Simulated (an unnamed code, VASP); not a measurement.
## Cd: VASP beside the unnamed code

Contents of INCAR:

```
ALGO = Normal
EDIFF = 1E-6
EDIFFG = -0.01
ENCUT = 600
GGA = CA
IBRION = 2
ISIF = 3
ISMEAR = -1
LASPH = True
LCHARG = False
LREAL = False
LWAVE = False
NELM = 80
NSW = 80
PREC = Accurate
SIGMA = 0.1
```

Contents of KPOINTS:

```
k-points
0
Gamma
  5 5 5
```

POSCAR

```
Cd
1.0
    5.5686472891      0.0000000000      0.0000000000
    0.0000000000      5.5686472891      0.0000000000
    0.0000000000      0.0000000000      5.5686472891
Cd
8
Direct
    0.0000000000      0.0000000000      0.0000000000
    0.5000000000      0.5000000000      0.5000000000
    0.2500000000      0.0000000000      0.5000000000
    0.7500000000      0.0000000000      0.5000000000
    0.5000000000      0.2500000000      0.0000000000
    0.5000000000      0.7500000000      0.0000000000
    0.0000000000      0.5000000000      0.2500000000
    0.0000000000      0.5000000000      0.7500000000
```

Input for the unnamed code:

```yaml
crystal:
  lattice:
    - [5.5686472891, 0.0, 0.0]
    - [0.0, 5.5686472891, 0.0]
    - [0.0, 0.0, 5.5686472891]
  atoms:
    - { symbol: Cd, position: [0.0, 0.0, 0.0] }
    - { symbol: Cd, position: [0.5, 0.5, 0.5] }
    - { symbol: Cd, position: [0.25, 0.0, 0.5] }
    - { symbol: Cd, position: [0.75, 0.0, 0.5] }
    - { symbol: Cd, position: [0.5, 0.25, 0.0] }
    - { symbol: Cd, position: [0.5, 0.75, 0.0] }
    - { symbol: Cd, position: [0.0, 0.5, 0.25] }
    - { symbol: Cd, position: [0.0, 0.5, 0.75] }
hamiltonian:
  xc: lda
  pseudopotentials:
    kind: paw
    paw:
      Cd: "pseudopotentials/Cd.paw"
basis:
  ecutwfc: 420
  fft_grid_basis: typed
kpoints:
  mp_grid: { grid: [5, 5, 5], shift: [0, 0, 0] }
magnetization:
  spin_polarized: false
scf:
  occupations: { method: fermi_dirac, width: 0.1 }
relax:
  max_steps: 60
  f_tol: 0.01
  cell: {}
```

Alike in both runs: task relaxation of cell and atoms; functional LDA; k mesh 5 × 5 × 5; occupations fermi-dirac, width 0.1 eV; no spin polarisation.

```csv
,VASP,unnamed code
version,VASP 6.6.1,unnamed code
potentials or method,"VASP PAW LDA potentials, release 64 (Cd), cutoff 600 eV","plane waves (420 eV) with PAW, scalar-relativistic"
valence electrons in the cell,96,160
```

The unnamed code gave:

* relaxed volume (Å³/atom): 20.21
* relaxed cell length with the largest relative difference (Å): 5.448

Problem. Estimate VASP's values.

Solution. Relaxed volume (Å³/atom): 20.37; relaxed cell length with the largest relative difference (Å): 5.462.

LDA's correlation is that of Perdew and Zunger in VASP and of Perdew and Wang (1992) in the unnamed code. VASP's potentials hold 96 valence electrons a cell and the unnamed code's 160, so a difference there can come from the potentials and not from the codes.
